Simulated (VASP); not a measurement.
A run of VASP 6.6.1:

File POSCAR:

```
SnO
1.0
    3.7925880617      0.0000000000      0.0000000000
    0.0000000000      3.7925880617      0.0000000000
    0.0000000000      0.0000000000      4.5680517387
Sn O
2 2
Direct
    0.0000000000      0.5000000000      0.2493020738
    0.5000000000      0.0000000000      0.7506979262
    0.5000000000      0.5000000000      0.0000000000
    0.0000000000      0.0000000000      0.0000000000
```

File INCAR.step1:

```
SYSTEM = SnO
PREC     = Accurate       ! precision mode
ENCUT    = 520            ! plane-wave cutoff, eV
EDIFF    = 1E-5           ! SCF threshold, eV
ISMEAR   = -1             ! smearing method
SIGMA    = 0.02           ! smearing width, eV
LREAL    = .FALSE.        ! projectors in reciprocal space
LASPH    = .TRUE.         ! aspherical terms in the spheres
NELM     = 100            ! most SCF steps
ALGO     = Normal         ! electronic algorithm
ISIF     = 2              ! what is computed and relaxed
LWAVE    = .TRUE.         ! write WAVECAR
LCHARG   = .FALSE.        ! write CHGCAR
GGA      = PE             ! functional
NBANDS   = 28             ! bands
KPAR     = 2
```

INCAR.step2

```
SYSTEM = SnO
PREC     = Accurate       ! precision mode
ENCUT    = 520            ! plane-wave cutoff, eV
EDIFF    = 1E-6           ! SCF threshold, eV
ISMEAR   = -1             ! smearing method
SIGMA    = 0.02           ! smearing width, eV
LREAL    = .FALSE.        ! projectors in reciprocal space
LASPH    = .TRUE.         ! aspherical terms in the spheres
NELM     = 100            ! most SCF steps
ALGO     = Normal         ! electronic algorithm
ISIF     = 2              ! what is computed and relaxed
LWAVE    = .FALSE.        ! write WAVECAR
LCHARG   = .FALSE.        ! write CHGCAR
GGA      = PE             ! functional
LHFCALC  = .TRUE.         ! exact exchange
HFSCREEN = 0.2079         ! screening, 1/A
PRECFOCK = Normal       
ISTART   = 1            
NBANDS   = 28             ! bands
KPAR     = 2
```

Contents of KPOINTS:

```
Automatic mesh
0
G
  4 4 4
  0 0 0
```

Potentials or basis: VASP PAW PBE potentials, release 64 (Sn_d, O).

Launch:

```bash
$ cat potpaw_PBE.64/Sn_d/POTCAR potpaw_PBE.64/O/POTCAR > POTCAR
$ cp INCAR.step1 INCAR
$ mpirun -np 2 vasp_std > vasp.out
$ cp INCAR.step2 INCAR
$ mpirun -np 2 vasp_std > vasp.out
```

Hardware: 2 MPI ranks on AMD EPYC 7R43 64-Core Processor (Zen 3), with other jobs on the host.

Question: Estimate the wall time of this run.

Answer: Wall time 74 min on 2 MPI ranks on AMD EPYC 7R43 64-Core Processor (Zen 3), on a shared host, peak memory 0.28 GiB a rank. Counts: k points 18.
